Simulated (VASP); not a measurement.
# NbTe in VASP: further runs, part 2 of 2

VASP 6.6.1.

**4. Single point, PBE**

This run uses another cell than the first one, of 22.59 Å³/atom.

INCAR reads:

```
SYSTEM = NbTe
PREC     = Accurate       ! precision mode
ENCUT    = 500            ! plane-wave cutoff, eV
EDIFF    = 1E-6           ! SCF threshold, eV
ISMEAR   = -1             ! smearing method
SIGMA    = 0.02           ! smearing width, eV
LREAL    = .FALSE.        ! projectors in reciprocal space
LASPH    = .TRUE.         ! aspherical terms in the spheres
NELM     = 120            ! most SCF steps
ALGO     = Normal         ! electronic algorithm
ISIF     = 2              ! what is computed and relaxed
LWAVE    = .FALSE.        ! write WAVECAR
LCHARG   = .FALSE.        ! write CHGCAR
GGA      = PE             ! functional
NBANDS   = 16             ! bands
GGA_COMPAT= .FALSE.
```

KPOINTS reads:

```
regular mesh
0
G
  12 12 11
  0 0 0
```

POSCAR reads:

```
NbTe
1.0
    3.7396398839      0.0000000000      0.0000000000
   -1.8698199419      3.2386231405      0.0000000000
    0.0000000000      0.0000000000      3.7307897254
Te Nb
1 1
Direct
    0.6666666667      0.3333333333      0.0000000000
    0.0000000000      0.0000000000      0.5000000000
```

Potentials or basis: VASP PAW PBE potentials, release 64 (Te, Nb_sv).

Run with:

```
$ cat potpaw_PBE.64/Te/POTCAR potpaw_PBE.64/Nb_sv/POTCAR > POTCAR
$ mpirun -np 1 vasp_std > vasp.out
```

OUTCAR:

```text
SYSTEM = NbTe
   PREC = Accurate
   ENCUT = 500
   EDIFF = 1E-6
   ISMEAR = -1
   LREAL = .FALSE.
   LASPH = .TRUE.
   NELM = 120
   ISIF = 2
   GGA = PE

 ion  position               nearest neighbor table
   1  0.667  0.333  0.000-   2 2.85   2 2.85   2 2.85   2 2.85   2 2.85   2 2.85
   2  0.000  0.000  0.500-   1 2.85   1 2.85   1 2.85   1 2.85   1 2.85   1 2.85

  LATTYP: Found a hexagonal cell.
 ALAT       =     3.7396398839
 C/A-ratio  =     0.9976334196

  Lattice vectors:

 A1 = (   3.7396398839,   0.0000000000,   0.0000000000)
 A2 = (  -1.8698199419,   3.2386231405,   0.0000000000)
 A3 = (   0.0000000000,   0.0000000000,   3.7307897254)

Analysis of symmetry for initial positions (statically):
=====================================================================
 Subroutine PRICEL returns:
 Original cell was already a primitive cell.

 Routine SETGRP: Setting up the symmetry group for a
 hexagonal supercell.

 Subroutine GETGRP returns: Found 12 space group operations
 (whereof 12 operations were pure point group operations)
 out of a pool of 24 trial point group operations.

The static configuration has the point symmetry D_3h.

Analysis of symmetry for dynamics (positions and initial velocities):
=====================================================================
 Subroutine PRICEL returns:
 Original cell was already a primitive cell.

 Routine SETGRP: Setting up the symmetry group for a
 hexagonal supercell.

 Subroutine GETGRP returns: Found 12 space group operations
 (whereof 12 operations were pure point group operations)
 out of a pool of 24 trial point group operations.

The dynamic configuration has the point symmetry D_3h.

 Subroutine INISYM returns: Found 12 space group operations
 (whereof 12 operations are pure point group operations),
 and found     1 'primitive' translations

----------------------------------------------------------------------------------------

                                     Primitive cell

  volume of cell :      45.1847

  direct lattice vectors                    reciprocal lattice vectors
     3.739639884  0.000000000  0.000000000     0.267405427  0.154386595  0.000000000
    -1.869819942  3.238623141  0.000000000     0.000000000  0.308773191  0.000000000
     0.000000000  0.000000000  3.730789725     0.000000000  0.000000000  0.268039765

  length of vectors
     3.739639884  3.739639884  3.730789725     0.308773191  0.308773191  0.268039765

  position of ions in fractional coordinates (direct lattice)
     0.666666667  0.333333333  0.000000000
     0.000000000  0.000000000  0.500000000

  ion indices of the primitive-cell ions
   primitive index   ion index
                 1           1
                 2           2

----------------------------------------------------------------------------------------

 KPOINTS: regular mesh

Automatic generation of k-mesh.
 Grid dimensions read from file:
 generate k-points for:   12   12   11

 Generating k-lattice:

  Cartesian coordinates                     Fractional coordinates (reciprocal lattice)
     0.022283786  0.012865550  0.000000000     0.083333333 -0.000000000  0.000000000
     0.000000000  0.025731099  0.000000000     0.000000000  0.083333333  0.000000000
     0.000000000  0.000000000  0.024367251     0.000000000  0.000000000  0.090909091

  Length of vectors
     0.025731099  0.025731099  0.024367251

  Shift w.r.t. Gamma in fractional coordinates (k-lattice)
     0.000000000  0.000000000  0.000000000

 Subroutine IBZKPT returns following result:
 ===========================================

 Found    114 irreducible k-points:

 Following reciprocal coordinates:
            Coordinates               Weight
  0.000000  0.000000  0.000000      1.000000
  0.083333 -0.000000  0.000000      6.000000
  0.166667  0.000000  0.000000      6.000000
  0.250000  0.000000  0.000000      6.000000
  0.333333  0.000000  0.000000      6.000000
  0.416667  0.000000  0.000000      6.000000
[... 16 lines left out ...]
  0.250000  0.000000  0.090909     12.000000
  0.333333  0.000000  0.090909     12.000000
 [... further k-points ...]
   k-points           NKPTS =    114   k-points in BZ     NKDIM =    114   number of bands    NBANDS=     16
   number of dos      NEDOS =    301   number of ions     NIONS =      2
   total plane-waves  NPLWV =  21952
   dimension x,y,z NGX =    28 NGY =   28 NGZ =   28
   dimension x,y,z NGXF=    56 NGYF=   56 NGZF=   56
   ions per type =               1   1
   NGX,Y,Z   is equivalent  to a cutoff of  12.45, 12.45, 12.48 a.u.
   NGXF,Y,Z  is equivalent  to a cutoff of  24.89, 24.89, 24.95 a.u.
 SYSTEM =  NbTe
   PREC   = accura    normal or accurate (medium, high low for compatibility)
   ISTART =      0    job   : 0-new  1-cont  2-samecut
   ICHARG =      2    charge: 1-file 2-atom 10-const
   ISPIN  =      1    spin polarized calculation?
   LNONCOLLINEAR =      F non collinear calculations
   LSORBIT =      F    spin-orbit coupling
   LASPH  =      T    aspherical Exc in radial PAW
   ENCUT  =  500.0 eV  36.75 Ry    6.06 a.u.   6.82  6.82  6.80*2*pi/ulx,y,z
   NELM   =    120;   NELMIN=  2; NELMDL= -5     # of ELM steps
   EDIFF  = 0.1E-05   stopping-criterion for ELM
   LREAL  =      F    real-space projection
   EDIFFG = 0.1E-04   stopping-criterion for IOM
   NSW    =      0    number of steps for IOM
   IBRION =     -1    ionic relax: 0-MD 1-quasi-New 2-CG
   NFREE  =      0    steps in history (QN), initial steepest desc. (CG)
   ISIF   =      2    stress and relaxation
   ISYM   =      2    0-nonsym 1-usesym 2-fastsym
   POTIM  = 0.5000    time-step for ionic-motion
   TEBEG  =    0.0;   TEEND  =   0.0 temperature during run
   PSTRESS=    0.0 pullay stress
   NELECT =      19.0000    total number of electrons
   NUPDOWN=      -1.0000    fix difference up-down
   EMIN   =  10.00;   EMAX   =-10.00  energy-range for DOS
   EFERMI =   0.00;   METHOD = LEGACY
   ISMEAR =    -1;   SIGMA  =   0.02  broadening in eV -4-tet -1-fermi 0-gaus
   EFERMI_NEDOS =   21; number of points for ismear=-14 and -15
   IALGO  =     38    algorithm
   IMIX   =      4    mixing-type and parameters
     AMIX     =   0.40;   BMIX     =  1.00
     AMIX_MAG =   1.60;   BMIX_MAG =  1.00
  volume/ion in A,a.u.               =      22.59       152.46
  Fermi-wavevector in a.u.,A,eV,Ry     =   1.226485  2.317721 20.466787  1.504266
  Thomas-Fermi vector in A             =   2.361484
   LORBIT       =      0    0 simple, 1 ext, 2 COOP (PROOUT), +10 PAW based schemes
   GGA     = PE    functional components
   LHFCALC =     F    Hartree Fock is set to
   AEXX    =    0.0000 exact exchange contribution
   IVDW    =     0    specifies the selected vdW correction
   LEPSILON=     F    determine dielectric tensor
   LRPA    =     F    only Hartree local field effects (RPA)
 non-spin polarized calculation
  energy-cutoff  :      500.00
  volume of cell :       45.18
 maximum number of plane-waves:      1177
 NGX is ok and might be reduce to    28
   NGX = 13   NGY = 13   NGZ = 13

 number of electron      19.0000001 magnetization

 Free energy of the ion-electron system (eV)
  ---------------------------------------------------
  ext. energy  EPLUGINS =         0.00000000
  ---------------------------------------------------
  free energy    TOTEN  =       -13.61455574 eV

  energy without entropy =      -13.61296974  energy(sigma->0) =      -13.61376274

 E-fermi :  10.5632     XC(G=0): -11.1346

 val. band max:       10.5575663944   @ k =   0.1667   0.0833   0.0000
 cond. band min:      10.5669179728   @ k =   0.2500   0.2500   0.1818
 fundamental gap:      0.0093515784
 Fermi energy:        10.5631976967

 k-point     1 :       0.0000    0.0000    0.0000
  band No.  band energies     occupation
      1     -45.0297      2.00000
      2     -21.2014      2.00000
      3     -21.0287      2.00000
      4     -21.0287      2.00000
      5      -3.4476      2.00000
      6       7.5339      2.00000
[... 8 lines left out ...]
     15      16.4762      0.00000
     16      17.5115      0.00000
[... 419 lines left out ...]
 k-point    24 :       0.3333    0.0000    0.0909
  band No.  band energies     occupation
      1     -45.0237      2.00000
      2     -21.1941      2.00000
      3     -21.1149      2.00000
      4     -21.0487      2.00000
      5      -2.3288      2.00000
      6       4.5576      2.00000
[... 8 lines left out ...]
     15      16.8275      0.00000
     16      18.9191      0.00000

 [... further k-points ...]

------------------------ aborting loop because EDIFF is reached ----------------------------------------

  FORCE on cell =-STRESS in cart. coord.  units (eV):
  Direction    XX          YY          ZZ          XY          YZ          ZX
  --------------------------------------------------------------------------------------
  -------------------------------------------------------------------------------------
  Total       -1.1185181     -1.1185181     -1.2341974     -0.0000000      0.0000000      0.0000000
  in kB      -39.6609054    -39.6609054    -43.7627134     -0.0000000      0.0000000      0.0000000
  external PRESSURE =     -41.0281747 kB  Pullay stress =       0.0000000 kB

 VOLUME and BASIS-vectors are now :
 -----------------------------------------------------------------------------
  energy-cutoff  :      500.00
  volume of cell :       45.18
      direct lattice vectors                 reciprocal lattice vectors
     3.739639884  0.000000000  0.000000000     0.267405427  0.154386595  0.000000000
    -1.869819942  3.238623141  0.000000000     0.000000000  0.308773191  0.000000000
     0.000000000  0.000000000  3.730789725     0.000000000  0.000000000  0.268039765

 POSITION                                       TOTAL-FORCE (eV/Angst)
 -----------------------------------------------------------------------------------
      1.86982      1.07954      0.00000        -0.000000     -0.000000      0.000000
      0.00000      0.00000      1.86539         0.000000      0.000000      0.000000
 -----------------------------------------------------------------------------------
    total drift:                               -0.000000      0.000000      0.000000

  FREE ENERGIE OF THE ION-ELECTRON SYSTEM (eV)
  ---------------------------------------------------
  free  energy   TOTEN  =       -13.6145557443 eV

  energy  without entropy=      -13.6129697353  energy(sigma->0) =      -13.61376274
```

It took 65 s on 1 thread of Intel Xeon 8481C, shared host; peak memory 0.22 GiB.

Results:

- Free energy: -13.6146 eV
- Pressure: -4.1 GPa
- Band gap on the k mesh: zero (an odd number of electrons rules out a gap without spin polarisation)

Caveat: the cell stands under tension; spin-orbit coupling is left out, which moves the levels of the heavy elements; an odd number of electrons without spin polarisation forces a metal; a magnetic or distorted state may lie lower.

**5. Summary**

```tsv
cell	gap on the mesh (eV)	pressure (GPa)
a = 3.776, b = 3.776, c = 3.767 Å, angles 90.0, 90.0, 120.0°, 2 atoms, atomic positions A	none	-6.8
a = 3.703, b = 3.703, c = 3.694 Å, angles 90.0, 90.0, 120.0°, 2 atoms, atomic positions B	none	-0.2
a = 3.740, b = 3.740, c = 3.731 Å, angles 90.0, 90.0, 120.0°, 2 atoms, atomic positions A	none	-4.1
```

Alike in all rows: task single point; level PBE; potentials or basis VASP PAW PBE potentials, release 64 (Te, Nb_sv); no spin polarisation; k mesh 12 × 12 × 11; cutoff (eV) 500; smearing fermi-dirac 0.02 eV.

Caveats: spin-orbit coupling is left out, which moves the levels of the heavy elements; an odd number of electrons without spin polarisation forces a metal; a magnetic or distorted state may lie lower; the cell stands under tension (at least some runs).

Total energies depend on the potentials used, so only differences within one code and one set of settings carry meaning.
